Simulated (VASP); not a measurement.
Input of a VASP 6.6.1 run:

The input INCAR:

```
PREC = Accurate
ENCUT = 600
EDIFF = 1E-8
ISMEAR = 0
SIGMA = 0.01
LREAL = F
LASPH = T
NELM = 120
ALGO = Normal
ISIF = 2
LWAVE = F
LCHARG = F
IBRION = 8
NSW = 1
LEPSILON = T
GGA_COMPAT = F
```

Contents of KPOINTS:

```
regular mesh
0
Gamma
  8 8 8
```

The input POSCAR:

```
CuI
1.0
    0.0000000000      2.9205748446      2.9205748446
    2.9205748446      0.0000000000      2.9205748446
    2.9205748446      2.9205748446      0.0000000000
Cu I
1 1
Direct
    0.2500000000      0.2500000000      0.2500000000
    0.0000000000      0.0000000000      0.0000000000
```

Potentials or basis: VASP PAW LDA potentials, release 64 (Cu, I).

Command:

```sh
$ cat potpaw_LDA.64/Cu/POTCAR potpaw_LDA.64/I/POTCAR > POTCAR
$ mpirun -np 1 vasp_std > vasp.out
```

**Question.** What does it give for the electronic dielectric tensor (diagonal)?

**Answer.** 6.98.

**Question.** Estimate the Born charges (mean of the diagonal).

**Answer.** Cu +0.97; I -0.97 e.

**Question.** Predict the highest phonon frequency at Γ, LO-TO splitting left out.

**Answer.** 160 cm⁻¹.

Phonon frequencies in cm⁻¹ (negative: imaginary):
| q point | frequencies |
| --- | --- |
| (0.000, 0.000, 0.000) | 0 0 0 160 160 160 |

Time and hardware: the LDA phonon run behind this took 11 min of wall time on one MPI rank of Intel Xeon 8481C. The host was shared, so the time is rough.
